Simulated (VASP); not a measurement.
# InGa3P4 (I4/mmm) in VASP: further runs, part 2 of 2

VASP 6.6.1. Earlier steps stand in the parts before.

### 4 Single point, PBE

The input, INCAR:

```
SYSTEM = InGa3P4
  PREC = Accurate
  ENCUT = 520
  EDIFF = 1E-7
  ISMEAR = 0
  SIGMA = 0.1
  LREAL = .False.
  LASPH = .True.
  NELM = 100
  ALGO = Normal
  ISIF = 2
  LWAVE = .False.
  LCHARG = .False.
  GGA = PE
  NBANDS = 46
```

The input, KPOINTS:

```
Automatic mesh
0
Gamma
  6 6 6
  0 0 0
```

The input, POSCAR:

```
InGa3P4
1.0
   -2.6400850307      2.6400850307      5.2586845426
    2.6400850307     -2.6400850307      5.2586845426
    2.6400850307      2.6400850307     -5.2586845426
In Ga P
1 3 4
Direct
    0.0000000000      0.0000000000      0.0000000000
    0.7500000000      0.2500000000      0.5000000000
    0.2500000000      0.7500000000      0.5000000000
    0.5000000000      0.5000000000      0.0000000000
    0.5000000000      0.0000000000      0.5000000000
    0.0000000000      0.5000000000      0.5000000000
    0.2612304769      0.2612304769      0.0000000000
    0.7387695231      0.7387695231      0.0000000000
```

Potentials or basis: VASP PAW PBE potentials, release 64 (In_d, Ga_d, P).

Run with:

```console
cat potpaw_PBE.64/In_d/POTCAR potpaw_PBE.64/Ga_d/POTCAR potpaw_PBE.64/P/POTCAR > POTCAR
mpirun -np 1 vasp_std > vasp.out
```

OUTCAR:

```text
SYSTEM = InGa3P4
   PREC = Accurate
   ENCUT = 520
   EDIFF = 1E-7
   ISMEAR = 0
   LREAL = .False.
   LASPH = .True.
   NELM = 100
   ISIF = 2
   GGA = PE

 ion  position               nearest neighbor table
   1  0.000  0.000  0.000-   5 2.64   6 2.64   6 2.64   5 2.64   7 2.75   8 2.75
   2  0.750  0.250  0.500-   5 2.63   6 2.63   7 2.64   8 2.64   7 2.64   8 2.64
   3  0.250  0.750  0.500-   5 2.63   6 2.63   7 2.64   8 2.64   7 2.64   8 2.64
   4  0.500  0.500  0.000-   7 2.51   8 2.51   5 2.64   6 2.64   5 2.64   6 2.64
   5  0.500  0.000  0.500-   2 2.63   3 2.63   1 2.64   4 2.64   4 2.64   1 2.64
   6  0.000  0.500  0.500-   2 2.63   3 2.63   1 2.64   4 2.64   1 2.64   4 2.64
   7  0.261  0.261  0.000-   4 2.51   3 2.64   2 2.64   3 2.64   2 2.64   1 2.75
   8  0.739  0.739  0.000-   4 2.51   2 2.64   3 2.64   2 2.64   3 2.64   1 2.75

  LATTYP: Found a body centered tetragonal cell.
 ALAT       =     5.2801700614
 C/A-ratio  =     1.9918618080

  Lattice vectors:

 A1 = (  -2.6400850307,   2.6400850307,   5.2586845426)
 A2 = (   2.6400850307,  -2.6400850307,   5.2586845426)
 A3 = (   2.6400850307,   2.6400850307,  -5.2586845426)

Analysis of symmetry for initial positions (statically):
=====================================================================
 Subroutine PRICEL returns:
 Original cell was already a primitive cell.

 Routine SETGRP: Setting up the symmetry group for a
 body centered tetragonal supercell.

 Subroutine GETGRP returns: Found 16 space group operations
 (whereof 16 operations were pure point group operations)
 out of a pool of 16 trial point group operations.

The static configuration has the point symmetry D_4h.

Analysis of symmetry for dynamics (positions and initial velocities):
=====================================================================
 Subroutine PRICEL returns:
 Original cell was already a primitive cell.

 Routine SETGRP: Setting up the symmetry group for a
 body centered tetragonal supercell.
[... 141 lines left out ...]
   LORBIT       =      0    0 simple, 1 ext, 2 COOP (PROOUT), +10 PAW based schemes
   GGA     = PE    functional components
   LHFCALC =     F    Hartree Fock is set to
   AEXX    =    0.0000 exact exchange contribution
   IVDW    =     0    specifies the selected vdW correction
   LEPSILON=     F    determine dielectric tensor
   LRPA    =     F    only Hartree local field effects (RPA)
 non-spin polarized calculation
 Gauss-broadening in eV      SIGMA  =   0.10
  energy-cutoff  :      520.00
  volume of cell :      146.61
 maximum number of plane-waves:      3968
   NGX = 23   NGY = 23   NGZ = 23

 number of electron      71.9999986 magnetization

 Free energy of the ion-electron system (eV)
  ---------------------------------------------------
  ext. energy  EPLUGINS =         0.00000000
  ---------------------------------------------------
  free energy    TOTEN  =       -32.65665039 eV

  energy without entropy =      -32.63302027  energy(sigma->0) =      -32.64483533

 E-fermi :   6.4746     XC(G=0): -10.7677

 val. band max:        6.4625548889   @ k =  -0.3333   0.3333   0.1667
 cond. band min:       6.4992891313   @ k =  -0.1667  -0.3333   0.1667
 fundamental gap:      0.0367342424
 Fermi energy:         6.4745796188

 k-point     1 :       0.0000    0.0000    0.0000
  band No.  band energies     occupation
      1      -8.2854      2.00000
      2      -8.2377      2.00000
      3      -8.2104      2.00000
      4      -8.1163      2.00000
      5      -8.1037      2.00000
      6      -8.1037      2.00000
[... 1165 lines left out ...]
     45      12.6857      0.00000
     46      12.7074      0.00000

 [... further k-points ...]

------------------------ aborting loop because EDIFF is reached ----------------------------------------

  FORCE on cell =-STRESS in cart. coord.  units (eV):
  Direction    XX          YY          ZZ          XY          YZ          ZX
  --------------------------------------------------------------------------------------
  -------------------------------------------------------------------------------------
  Total       -0.2198426     -0.2198426     -0.0489206      0.0000000     -0.0000000      0.0000000
  in kB       -2.4024233     -2.4024233     -0.5346002      0.0000000     -0.0000000      0.0000000
  external PRESSURE =      -1.7798156 kB  Pullay stress =       0.0000000 kB

 VOLUME and BASIS-vectors are now :
 -----------------------------------------------------------------------------
  energy-cutoff  :      520.00
  volume of cell :      146.61
      direct lattice vectors                 reciprocal lattice vectors
    -2.640085031  2.640085031  5.258684543     0.000000000  0.189387839  0.095080813
     2.640085031 -2.640085031  5.258684543     0.189387839  0.000000000  0.095080813
     2.640085031  2.640085031 -5.258684543     0.189387839  0.189387839  0.000000000

 POSITION                                       TOTAL-FORCE (eV/Angst)
 -----------------------------------------------------------------------------------
      0.00000      0.00000      0.00000        -0.000000     -0.000000      0.000000
      0.00000      2.64009      2.62934        -0.000000     -0.000000      0.000000
      2.64009      0.00000      2.62934        -0.000000     -0.000000      0.000000
      0.00000      0.00000      5.25868        -0.000000     -0.000000      0.000000
      0.00000      2.64009      0.00000        -0.000000     -0.000000      0.000000
      2.64009      0.00000      0.00000        -0.000000     -0.000000      0.000000
      0.00000      0.00000      2.74746         0.000000      0.000000      0.004155
      0.00000      0.00000      7.76991         0.000000      0.000000     -0.004155
 -----------------------------------------------------------------------------------
    total drift:                                0.000000     -0.000000      0.000000

  FREE ENERGIE OF THE ION-ELECTRON SYSTEM (eV)
  ---------------------------------------------------
  free  energy   TOTEN  =       -32.6566503877 eV

  energy  without entropy=      -32.6330202674  energy(sigma->0) =      -32.64483533
```

It took 2.6 min on 1 thread of AMD EPYC 9R45 (Zen 5), shared host; peak memory 0.39 GiB.

What came out:

* Free energy: -32.6567 eV
* Pressure: -0.2 GPa
* Largest force: 0.004 eV/Å
* Band gap on the k mesh: zero (bands 36 and 37 overlap by 1.94 eV)

Forces on the atoms (eV/Å):
```
In   0.000  0.000  0.000
Ga   0.000  0.000  0.000
Ga   0.000  0.000  0.000
Ga   0.000  0.000  0.000
P    0.000  0.000  0.000
P    0.000  0.000  0.000
P    0.000  0.000  0.004
P    0.000  0.000 -0.004
```

Stress tensor (GPa, compression positive):
```
-0.24  0.00  0.00
 0.00 -0.24  0.00
 0.00  0.00 -0.05
```

Levels at points of the mesh, in eV from the Fermi level:
```
           k point  band 33  band 34  band 35  band 36  band 37  band 38  band 39  band 40
(0.00, 0.00, 0.00)    -2.52    -2.52    -0.14    -0.02    -0.02     1.11     2.32     2.78
(0.50, 0.00, 0.00)    -2.20    -1.92    -0.55    -0.51     1.61     1.68     1.95     2.65
(0.50, 0.50, 0.00)     0.16     0.18     0.23     0.27     1.90     2.30     2.91     2.97
(0.50, 0.50, 0.50)    -2.45    -2.42    -1.53    -1.53    -1.44    -1.44     0.66     0.93
```

Caveat: spin-orbit coupling is left out, which moves the levels of the heavy elements.

### 5 The runs side by side

```tsv
cell	k mesh	gap on the mesh (eV)	pressure (GPa)	largest force (eV/Å)
a = 6.493 Å, angles 132.4, 132.4, 69.6°, 8 atoms, atomic positions A	4 × 4 × 4	none	0.0	0.01
a = 6.667 Å, angles 131.8, 131.8, 70.5°, 8 atoms, atomic positions B	4 × 4 × 4	none	-6.0	0.43
a = 6.449 Å, angles 131.7, 131.7, 70.7°, 8 atoms, atomic positions C	6 × 6 × 6	none	-0.2	-
```

Alike in all rows: task single point; level PBE; potentials or basis VASP PAW PBE potentials, release 64 (In_d, Ga_d, P); no spin polarisation; cutoff (eV) 520; smearing gaussian 0.1 eV.

Caveats: spin-orbit coupling is left out, which moves the levels of the heavy elements; the cell stands under tension (at least some runs).

Absolute energies hang on the potentials; compare differences alone.

The gap in the log of VASP goes by the Fermi energy; the results here count the filled bands.